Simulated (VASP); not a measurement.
# AlAs (F-43m) in VASP: a series of runs

AlAs is run at these levels: LDA, PBEsol; tasks: elastic constants, vibrations by perturbation theory.

Program: VASP 6.6.1. These are calculated values, not measurements. Logs are shortened: lines on timing, memory, paths and dates and some standing lists are left out, and cuts for length are marked.

## 1. The cell of the first run

The structure is cubic, space group F-43m (No. 216). The conventional cell has a = 5.661 Å, b = 5.661 Å, c = 5.661 Å, α = 90.00°, β = 90.00°, γ = 90.00°. Within 3.2 Å of As (site symmetry -43m) lie 4 Al at 2.45 Å. Within 3.2 Å of Al (site symmetry -43m) lie 4 As at 2.45 Å.

## 2. Elastic constants, LDA

The input, INCAR:

```
SYSTEM = AlAs
PREC     = Accurate       ! precision mode
ENCUT    = 500            ! plane-wave cutoff, eV
EDIFF    = 1E-8           ! SCF threshold, eV
ISMEAR   = 0              ! smearing method
SIGMA    = 0.01           ! smearing width, eV
LREAL    = .False.        ! projectors in reciprocal space
LASPH    = .True.         ! aspherical terms in the spheres
NELM     = 120            ! most SCF steps
ALGO     = Normal         ! electronic algorithm
ISIF     = 3              ! what is computed and relaxed
LWAVE    = .False.        ! write WAVECAR
LCHARG   = .True.         ! write CHGCAR
IBRION   = 6              ! ionic algorithm
NFREE    = 2            
POTIM    = 0.015          ! step
NSW      = 1              ! ionic steps
GGA_COMPAT= .False.
```

The input, KPOINTS:

```
Automatic mesh
0
Gamma
  6 6 6
  0 0 0
```

The input, POSCAR:

```
AlAs
1.0
    0.0000000000      2.8304000000      2.8304000000
    2.8304000000      0.0000000000      2.8304000000
    2.8304000000      2.8304000000      0.0000000000
As Al
1 1
Direct
    0.7500000000      0.7500000000      0.7500000000
    0.0000000000      0.0000000000      0.0000000000
```

Potentials or basis: VASP PAW LDA potentials, release 64 (As, Al).

On the command line:

```console
$ cat potpaw_LDA.64/As/POTCAR potpaw_LDA.64/Al/POTCAR > POTCAR
$ mpirun -np 1 vasp_std > vasp.out
```

OUTCAR:

```text
SYSTEM = AlAs
   PREC = Accurate
   ENCUT = 500
   EDIFF = 1E-8
   ISMEAR = 0
   LREAL = .False.
   LASPH = .True.
   NELM = 120
   ISIF = 3
   IBRION = 6
   NFREE = 2
   POTIM = 0.015
   NSW = 1

 ion  position               nearest neighbor table
   1  0.750  0.750  0.750-   2 2.45   2 2.45   2 2.45   2 2.45
   2  0.000  0.000  0.000-   1 2.45   1 2.45   1 2.45   1 2.45

  LATTYP: Found a face centered cubic cell.
 ALAT       =     5.6608000000

  Lattice vectors:

 A1 = (   0.0000000000,   2.8304000000,   2.8304000000)
 A2 = (   2.8304000000,   0.0000000000,   2.8304000000)
 A3 = (   2.8304000000,   2.8304000000,   0.0000000000)

Analysis of symmetry for initial positions (statically):
=====================================================================
 Subroutine PRICEL returns:
 Original cell was already a primitive cell.

 Routine SETGRP: Setting up the symmetry group for a
 face centered cubic supercell.

 Subroutine GETGRP returns: Found 24 space group operations
 (whereof 24 operations were pure point group operations)
 out of a pool of 48 trial point group operations.

The static configuration has the point symmetry T_d .

Analysis of symmetry for dynamics (positions and initial velocities):
=====================================================================
 Subroutine PRICEL returns:
 Original cell was already a primitive cell.

 Routine SETGRP: Setting up the symmetry group for a
 face centered cubic supercell.

 Subroutine GETGRP returns: Found 24 space group operations
 (whereof 24 operations were pure point group operations)
 out of a pool of 48 trial point group operations.

The dynamic configuration has the point symmetry T_d .

 Subroutine INISYM returns: Found 24 space group operations
 (whereof 24 operations are pure point group operations),
 and found     1 'primitive' translations

----------------------------------------------------------------------------------------

                                     Primitive cell

  volume of cell :      45.3496

  direct lattice vectors                    reciprocal lattice vectors
     0.000000000  2.830400000  2.830400000    -0.176653477  0.176653477  0.176653477
     2.830400000  0.000000000  2.830400000     0.176653477 -0.176653477  0.176653477
     2.830400000  2.830400000  0.000000000     0.176653477  0.176653477 -0.176653477

  length of vectors
     4.002790067  4.002790067  4.002790067     0.305972797  0.305972797  0.305972797

  position of ions in fractional coordinates (direct lattice)
     0.750000000  0.750000000  0.750000000
     0.000000000  0.000000000  0.000000000

  ion indices of the primitive-cell ions
   primitive index   ion index
                 1           1
                 2           2

----------------------------------------------------------------------------------------

 KPOINTS: Automatic mesh

Automatic generation of k-mesh.
 Grid dimensions read from file:
 generate k-points for:    6    6    6

 Generating k-lattice:
[... 94 lines left out ...]

 number of electron       8.0000000 magnetization

 Free energy of the ion-electron system (eV)
  ---------------------------------------------------
  ext. energy  EPLUGINS =         0.00000000
  ---------------------------------------------------
  free energy    TOTEN  =       -10.50122623 eV

  energy without entropy =      -10.50122623  energy(sigma->0) =      -10.50122623

------------------------ aborting loop because EDIFF is reached ----------------------------------------

  FORCE on cell =-STRESS in cart. coord.  units (eV):
  Direction    XX          YY          ZZ          XY          YZ          ZX
  --------------------------------------------------------------------------------------
  -------------------------------------------------------------------------------------
  Total       -0.2520112     -0.2520112     -0.2520112     -0.0000000     -0.0000000      0.0000000
  in kB       -8.9034241     -8.9034241     -8.9034241     -0.0000000     -0.0000000      0.0000000
  external PRESSURE =      -8.9034241 kB  Pullay stress =       0.0000000 kB
[... 89 lines left out ...]
  FREE ENERGIE OF THE ION-ELECTRON SYSTEM (eV)
  ---------------------------------------------------
  free  energy   TOTEN  =       -10.5014929409 eV

  energy  without entropy=      -10.5014929409  energy(sigma->0) =      -10.50149294

[... ionic steps 4 to 14 ...]

--------------------------------------- Ionic step       15  -------------------------------------------

 number of electron       8.0000000 magnetization

------------------------ aborting loop because EDIFF is reached ----------------------------------------
[... 67 lines left out ...]
--------------------------------------- Ionic step       17  -------------------------------------------

 number of electron       8.0000000 magnetization

 Free energy of the ion-electron system (eV)
  ---------------------------------------------------
  ext. energy  EPLUGINS =         0.00000000
  ---------------------------------------------------
  free energy    TOTEN  =       -10.50019787 eV

  energy without entropy =      -10.50019787  energy(sigma->0) =      -10.50019787

 E-fermi :   3.9267     XC(G=0):  -9.2773

 val. band max:        3.8289468125   @ k =   0.0000   0.0000   0.0000
 cond. band min:       5.1200381352   @ k =   0.0000   0.5000   0.5000
 fundamental gap:      1.2910913227
 Fermi energy:         3.9267321525

 k-point     1 :       0.0000    0.0000    0.0000
  band No.  band energies     occupation
      1      -8.1070      2.00000
      2       3.7460      2.00000
      3       3.7881      2.00000
      4       3.8289      2.00000
      5       5.6687      0.00000
      6       8.0097      0.00000
      7       8.0287      0.00000
      8       8.0491      0.00000
[... 243 lines left out ...]
 k-point    24 :       0.0000    0.5000    0.1667
  band No.  band energies     occupation
      1      -6.5890      2.00000
      2      -1.4834      2.00000
      3       1.6695      2.00000
      4       2.4931      2.00000
      5       6.6335      0.00000
      6       8.4707      0.00000
      7       9.5344      0.00000
      8      10.8410      0.00000

 [... further k-points ...]
[... 5 lines left out ...]
  --------------------------------------------------------------------------------------
  -------------------------------------------------------------------------------------
  Total       -0.2520754     -0.2494450     -0.2494450      0.0000000      0.1135106      0.0000000
  in kB       -8.9056893     -8.8127597     -8.8127597      0.0000000      4.0102694      0.0000000
  external PRESSURE =      -8.8437362 kB  Pullay stress =       0.0000000 kB
[... 17 lines left out ...]
  FREE ENERGIE OF THE ION-ELECTRON SYSTEM (eV)
  ---------------------------------------------------
  free  energy   TOTEN  =       -10.5001978651 eV

  energy  without entropy=      -10.5001978651  energy(sigma->0) =      -10.50019787

 INTERNAL STRAIN TENSORS FROM STRAINED CELLS
 ============================================

 INTERNAL STRAIN TENSOR FOR ION    1 for displacements in x,y,z  (eV/Angst):
          X           Y           Z          XY          YZ          ZX
  --------------------------------------------------------------------------------
  x    -0.00000     0.00000     0.00000    -0.00000     7.58267     0.00000
  y    -0.00000     0.00000     0.00000    -0.00000    -0.00000     7.58264
  z    -0.00000     0.00000     0.00000     7.58229    -0.00000     0.00000

 INTERNAL STRAIN TENSORS FROM DISPLACED ATOMS
 ============================================

 INTERNAL STRAIN TENSOR FOR ION    1 for displacements in x,y,z  (eV/Angst):
          X           Y           Z          XY          YZ          ZX
  --------------------------------------------------------------------------------
  x     0.00000     0.00000     0.00000     0.00000     7.57639     0.00000
  y     0.00000     0.00000     0.00000     0.00000     0.00000     7.57639
  z     0.00000     0.00000     0.00000     7.57639     0.00000     0.00000

 INTERNAL STRAIN TENSOR FOR ION    2 for displacements in x,y,z  (eV/Angst):
          X           Y           Z          XY          YZ          ZX
  --------------------------------------------------------------------------------
  x     0.00000     0.00000     0.00000     0.00000    -7.57503     0.00000
  y    -0.00000     0.00000    -0.00000     0.00000     0.00000    -7.57503
  z     0.00000     0.00000     0.00000    -7.57503     0.00000     0.00000

 Eigenvectors and eigenvalues of the dynamical matrix
 ----------------------------------------------------

   1 f  =   10.611226 THz    66.672302 2PiTHz  353.952417 cm-1    43.884487 meV
             X         Y         Z           dx          dy          dz
      4.245600  4.245600  4.245600    -0.514580    0.000000    0.000000
      0.000000  0.000000  0.000000     0.857442    0.000000    0.000000
[... 21 lines left out ...]
   6 f/i=    0.000258 THz     0.001618 2PiTHz    0.008592 cm-1     0.001065 meV
             X         Y         Z           dx          dy          dz
      4.245600  4.245600  4.245600    -0.857442    0.000000    0.000000
      0.000000  0.000000  0.000000    -0.514580    0.000000    0.000000

--------------------------------------------------------------------------------------------------------

 ELASTIC MODULI CONTR FROM IONIC RELAXATION (kBar)
 Direction    XX          YY          ZZ          XY          YZ          ZX
 --------------------------------------------------------------------------------
 XX          -0.0000     -0.0000     -0.0000      0.0000      0.0000     -0.0000
 YY          -0.0000     -0.0000     -0.0000      0.0000      0.0000      0.0000
 ZZ          -0.0000     -0.0000     -0.0000      0.0000      0.0000     -0.0000
 XY           0.0000      0.0000      0.0000   -221.8516      0.0000      0.0000
 YZ           0.0000      0.0000      0.0000      0.0000   -221.8516      0.0000
 ZX          -0.0000      0.0000     -0.0000      0.0000      0.0000   -221.8516
 --------------------------------------------------------------------------------

 TOTAL ELASTIC MODULI (kBar)
 Direction    XX          YY          ZZ          XY          YZ          ZX
 --------------------------------------------------------------------------------
 XX        1103.4719    542.5230    542.5230      0.0000      0.0000      0.0000
 YY         542.5230   1103.4719    542.5230      0.0000      0.0000     -0.0000
 ZZ         542.5230    542.5230   1103.4719      0.0000      0.0000     -0.0000
 XY           0.0000      0.0000      0.0000    534.3976      0.0000      0.0000
 YZ           0.0000      0.0000      0.0000      0.0000    534.3976      0.0000
 ZX           0.0000     -0.0000     -0.0000      0.0000      0.0000    534.3976
 --------------------------------------------------------------------------------
```

It took 3 min on 1 thread of Intel Xeon Platinum 8259CL at 2.50GHz (Skylake/Cascade Lake), shared host; peak memory 0.19 GiB.

Results:

```yaml
Elastic_constants_C11_C12_C44: 109, 53, 53 GPa
Voigt_bulk_modulus: 72 GPa
Highest_phonon_frequency_at_Γ_LO-TO_splitting_left_out: 354 cm⁻¹
```

Phonon frequencies in cm⁻¹ (negative: imaginary):
```csv
q point,frequencies
"(0.000, 0.000, 0.000)",0 0 0 354 354 354
```

Elastic tensor in Voigt notation (GPa, in the Cartesian axes of the cell as first typed):
```
109  53  53   0   0   0
 53 109  53   0   0   0
 53  53 109   0   0   0
  0   0   0  53   0   0
  0   0   0   0  53   0
  0   0   0   0   0  53
```

Clamped-ion elastic tensor (GPa):
```
109  53  53   0   0   0
 53 109  53   0   0   0
 53  53 109   0   0   0
  0   0   0  76   0   0
  0   0   0   0  76   0
  0   0   0   0   0  76
```

Pressure term: the cell is under a tension of 0.89 GPa (a pressure of −0.89 GPa), the mean of the first three numbers on OUTCAR's first "in kB" line. VASP's IBRION = 6 tables leave the pressure out of the nine constants of the upper-left block (C11, C12, …, C33). This is a convention, and it matters only for a stressed cell: the moduli and the test of stability need the slopes of stress against strain, which include it. So 0.89 GPa was taken from those nine, and the others, such as C44, are unchanged. That makes C11 109 GPa in place of 110, and the Voigt bulk modulus 72 GPa in place of 73. The table in the OUTCAR excerpt is as VASP printed it.

[end of part 1 of 2]
